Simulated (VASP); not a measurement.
Set up this calculation in VASP 6.6.1, as the native input.

| Quantity | Value |
| --- | --- |
| Task | single point |
| Functional | PBE |
| Dispersion | D3(BJ) |
| Potentials or basis | VASP PAW PBE potentials, release 64 (Hf_pv, O) |
| Cutoff | 520 eV |
| k mesh | 12 × 12 × 1 |
| Occupations | gaussian, width 0.02 eV |
| Spin | no spin polarisation |
| Dipole correction | yes |
| Further INCAR settings | ALGO = Normal; EDIFF = 1e-06; NBANDS = 18; NELMDL = -8 |

The structure of HfO2 lies in POSCAR:

```
HfO2
1.0
    2.8600000000      0.0000000000      0.0000000000
   -1.4300000000      2.4768326548      0.0000000000
    0.0000000000      0.0000000000     32.0000000000
Hf O
1 2
Direct
    0.0000000000      0.0000000000      0.5000000000
    0.3333333333      0.6666666667      0.5326406250
    0.3333333333      0.6666666667      0.4673593750
```

These files were run (other wordings do the same):

INCAR

```
SYSTEM = HfO2
PREC     = Accurate       ! precision mode
ENCUT    = 520            ! plane-wave cutoff, eV
EDIFF    = 1E-6           ! SCF threshold, eV
ISMEAR   = 0              ! smearing method
SIGMA    = 0.02           ! smearing width, eV
LREAL    = .False.        ! projectors in reciprocal space
LASPH    = .True.         ! aspherical terms in the spheres
NELM     = 120            ! most SCF steps
ALGO     = Normal         ! electronic algorithm
ISIF     = 2              ! what is computed and relaxed
LWAVE    = .False.        ! write WAVECAR
LCHARG   = .False.        ! write CHGCAR
LDIPOL   = .True.       
IDIPOL   = 3            
DIPOL    = 0.5 0.5 0.500
GGA      = PE             ! functional
IVDW     = 12             ! dispersion correction
NBANDS   = 18             ! bands
GGA_COMPAT= .False.      
NELMDL   = -8
```

KPOINTS

```
regular mesh
0
Gamma
  12 12 1
  0 0 0
```

Potentials or basis: VASP PAW PBE potentials, release 64 (Hf_pv, O).

Launch:

```console
$ cat potpaw_PBE.64/Hf_pv/POTCAR potpaw_PBE.64/O/POTCAR > POTCAR
$ mpirun -np 1 vasp_std > vasp.out
```

Results of the run:

```
Largest force              : 6.674 eV/Å
Band gap on the k mesh     : 2.21 eV (least direct gap 2.30 eV)
Dispersion energy per atom : -0.140 eV
```

Caveat: spin-orbit coupling is left out, which moves the levels of the heavy elements.

Wall time 3.2 min on 1 thread of Intel Xeon 8481C (shared host), peak memory 0.41 GiB.
